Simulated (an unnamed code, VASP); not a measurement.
## One calculation of Ir, two programs

```
Ir
1.0
     2.75138    0.00000    0.00000
    -1.37569    2.38276    0.00000
     0.00000    0.00000    4.46229
Ir
2
Cartesian
  1.3757 0.7943 3.3467
  0.0000 1.5885 1.1156
```

Alike in both runs: task single point; functional LDA; k mesh 6 × 6 × 4; occupations gaussian, width 0.1 eV; no spin polarisation.

|  | VASP | unnamed code |
| --- | --- | --- |
| version | VASP 6.6.1 | unnamed code |
| potentials or method | VASP PAW LDA potentials, release 64 (Ir_sv_GW) | scalar-relativistic, plane waves, PAW |
| plane-wave cutoff (eV) | 560 | 420 |
| valence electrons in the cell | 34 | 34 |

VASP gave:

- gap on the k mesh at the Fermi level (eV): none
- pressure (GPa): -18.5
- traceless stress, the component that is largest in VASP (GPa): -4.25

Problem. Estimate the unnamed code's values.

Solution. gap on the k mesh at the Fermi level (eV): none; pressure (GPa): -18.1; traceless stress, the component that is largest in VASP (GPa): -4.28.

LDA's correlation is that of Perdew and Zunger in VASP and of Perdew and Wang (1992) in the unnamed code. A gap of «none» marks a metal or a gap that the smearing closes. The unnamed code's warnings: force scf threshold loose, stress scf threshold loose.

The k mesh is coarse, so the values compare programs but aren't converged. Spin-orbit coupling is off throughout.

How long it took:

|  | VASP | unnamed code |
| --- | --- | --- |
| wall time | not given | 1.8 s |
| run on | 1 core | 1 thread |
| processor | Intel Xeon Platinum 8259CL (Skylake/Cascade Lake) | not recorded |
| launch command | `mpirun -np 1 vasp_std > vasp.out` | `dft run input.yaml --threads 1 --pin off --max-ram 1331MiB --backend cpu --events-out ev --progress --plain --runs-dir out` |

Each time is that of a single run on a shared host, so it is rough. A time includes anything else that the run computed. The unnamed code was a development build. These times show the scale of the cost.
